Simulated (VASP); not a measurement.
A run of VASP 6.6.1 is set up as follows.

Contents of INCAR:

```
PREC     = Accurate       # precision mode
ENCUT    = 520            # plane-wave cutoff, eV
EDIFF    = 1E-6           # SCF threshold, eV
ISMEAR   = 0              # smearing method
SIGMA    = 0.15           # smearing width, eV
LREAL    = False          # projectors in reciprocal space
LASPH    = True           # aspherical terms in the spheres
NELM     = 80             # most SCF steps
ALGO     = Normal         # electronic algorithm
ISIF     = 2              # what is computed and relaxed
LWAVE    = False          # write WAVECAR
LCHARG   = False          # write CHGCAR
GGA      = PS             # functional
NBANDS   = 18             # bands
```

File KPOINTS:

```
Automatic mesh
0
Gamma
  14 14 14
```

Contents of POSCAR:

```
BiTe
1.0
    0.0000000000      3.2350000000      3.2350000000
    3.2350000000      0.0000000000      3.2350000000
    3.2350000000      3.2350000000      0.0000000000
Bi Te
1 1
Direct
    0.0000000000      0.0000000000      0.0000000000
    0.5347758887      0.4652241113      0.5347758887
```

Potentials or basis: VASP PAW PBE potentials, release 64 (Bi_d, Te).

Run with:

```bash
$ cat potpaw_PBE.64/Bi_d/POTCAR potpaw_PBE.64/Te/POTCAR > POTCAR
$ mpirun -np 1 vasp_std > vasp.out
```

(1) Estimate the pressure.

(2) Estimate the largest force.

(3) Estimate the band gap on the k mesh.

Results:

(1) -0.8 GPa.

(2) 0.581 eV/Å.

(3) zero (an odd number of electrons rules out a gap without spin polarisation).

Caveat: the cell differs from its parent crystal (all Te atoms moved +0.225 Å, as atom 2 along Cartesian [0 1 0]); the PAW data sets were made with another functional, which shifts forces and pressure a little; spin-orbit coupling is left out, which moves the levels of the heavy elements; an odd number of electrons without spin polarisation forces a metal; a magnetic or distorted state may lie lower.

The PBEsol single point behind this (2 atoms in its input) took 90 s of wall time on one MPI rank of Intel Xeon 6975P-C (Granite Rapids). The host was shared, so the time is rough.
